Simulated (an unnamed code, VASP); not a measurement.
**NaTaO2 in VASP and in the unnamed code**

```
Na Ta O
1.0
    -2.06422    2.06422    3.79715
     2.06422   -2.06422    3.79715
     2.06422    2.06422   -3.79715
Na Ta O
1 1 2
Direct
  0.00000 0.00000 0.00000
  0.50000 0.50000 0.00000
  0.50000 0.00000 0.50000
  0.00000 0.50000 0.50000
```

Alike in both runs: functional PBE; k mesh 6 × 6 × 6; occupations gaussian, width 0.1 eV; collinear spin.

The unnamed code relaxed the structure, and its values are those at the end. VASP's run is a single point on that final structure, the one shown.

|  | VASP | unnamed code |
| --- | --- | --- |
| version | VASP 6.6.1 | unnamed code |
| potentials or method | VASP PAW PBE potentials, release 64 (Na_pv, Ta_pv, O) | scalar-relativistic, plane waves, PAW |
| plane-wave cutoff (eV) | 520 | 420 |
| valence electrons in the cell | 30 | 34 |

The unnamed code gave:

```
gap on the k mesh at the Fermi level (eV)                     : none
pressure (GPa)                                                : 0.1
net moment per atom (μB)                                      : 0.04
size of the moment on the site where the two differ most (μB) : 0.06
```

Problem. Estimate VASP's values.

Solution. gap on the k mesh at the Fermi level (eV): none; pressure (GPa): 0.5; net moment per atom (μB): 0.04; size of the moment on the site where the two differ most (μB): 0.12.

Site moments also hang on the region over which each program counts them. A gap of «none» marks a metal or a gap that the smearing closes. VASP's potentials hold 30 valence electrons a cell and the unnamed code's 34, so a difference there can come from the potentials and not from the codes.

Spin-orbit coupling is off throughout.

Run times:

|  | VASP | unnamed code |
| --- | --- | --- |
| wall time | not given | 123 s |
| run on | 1 core | 1 thread |
| processor | Intel Xeon 6975P-C (Granite Rapids) | AMD EPYC 7R43 (Zen 3) |
| launch command | `mpirun -np 1 vasp_std > vasp.out` | `dft run input.yaml --threads 1 --pin off --max-ram 2560MiB --backend cpu --events-out ev --progress --plain --runs-dir out` |

Each run was timed once on a host shared with other jobs, which can slow it. The unnamed code's time covers its whole relaxation, of 20 steps. The unnamed code was a development build. These times show the scale of the cost.
